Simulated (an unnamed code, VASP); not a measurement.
**Two plane-wave programs on InP**

The input INCAR:

```
SYSTEM = InP
ALGO = Normal
EDIFF = 1E-6
ENCUT = 520
GGA = CA
ISIF = 2
ISMEAR = 0
LASPH = .True.
LCHARG = .True.
LELF = .True.
LREAL = .False.
LVHAR = .True.
LWAVE = .False.
NBANDS = 16
NELM = 100
PREC = Accurate
SIGMA = 0.05
```

Contents of KPOINTS:

```
k-points
0
Gamma
  12 12 12
  0 0 0
```

Contents of POSCAR:

```
InP
1.0
    0.0000000000      2.8873407769      2.8873407769
    2.8873407769      0.0000000000      2.8873407769
    2.8873407769      2.8873407769      0.0000000000
In P
1 1
Direct
    0.0000000000      0.0000000000      0.0000000000
    0.7500000000      0.7500000000      0.7500000000
```

Input for the unnamed code:

```yaml
crystal:
  lattice:
    - [0.0, 2.8873407769, 2.8873407769]
    - [2.8873407769, 0.0, 2.8873407769]
    - [2.8873407769, 2.8873407769, 0.0]
  atoms:
    - { symbol: In, position: [0.0, 0.0, 0.0] }
    - { symbol: P, position: [0.75, 0.75, 0.75] }
basis:
  ecutwfc: 420
kpoints:
  mp_grid: { grid: [12, 12, 12] }
hamiltonian:
  xc: lda
  pseudopotentials: { kind: paw, paw: { folder: soft_1 } }
scf:
  occupations: { method: gaussian, width: 0.05 }
output:
  forces: true
  stress: true
  eigenvalues: true
  write_density: true
  write_potential: true
  elf: true
  volumetric_format: npy
```

Alike in both runs: task single point; functional LDA; k mesh 12 × 12 × 12; occupations gaussian, width 0.05 eV; no spin polarisation.

```csv
,VASP,unnamed code
version,VASP 6.6.1,unnamed code
potentials or method,"VASP PAW LDA potentials, release 64 (In_d, P), cutoff 520 eV","scalar-relativistic, plane waves, PAW"
valence electrons in the cell,18,18
```

VASP gave:

* gap on the k mesh at the Fermi level (eV): 0.75
* least direct gap on the mesh (eV): 0.75
* pressure (GPa): 2.1

**Question.** Which values does the unnamed code return?

**Answer.** gap on the k mesh at the Fermi level (eV): 0.72; least direct gap on the mesh (eV): 0.72; pressure (GPa): 2.0.

LDA's correlation is that of Perdew and Zunger in VASP and of Perdew and Wang (1992) in the unnamed code.

Cost of the runs:

|  | unnamed code | VASP |
| --- | --- | --- |
| wall time | 3 s | not given |
| run on | 1 thread | 1 core |
| processor | Intel Xeon 6975P-C (Granite Rapids) | Intel Xeon Platinum 8259CL (Skylake/Cascade Lake) |
| launch command | `dft run input.yaml --threads 1 --pin off --max-ram 2048MiB --backend cpu --events-out ev --progress --plain --runs-dir out` | `mpirun -np 1 vasp_std > vasp.out` |

Each run was timed once on a shared host, so it is rough. A time includes anything else that the run computed. The unnamed code was a development build. These times show the scale of the cost.
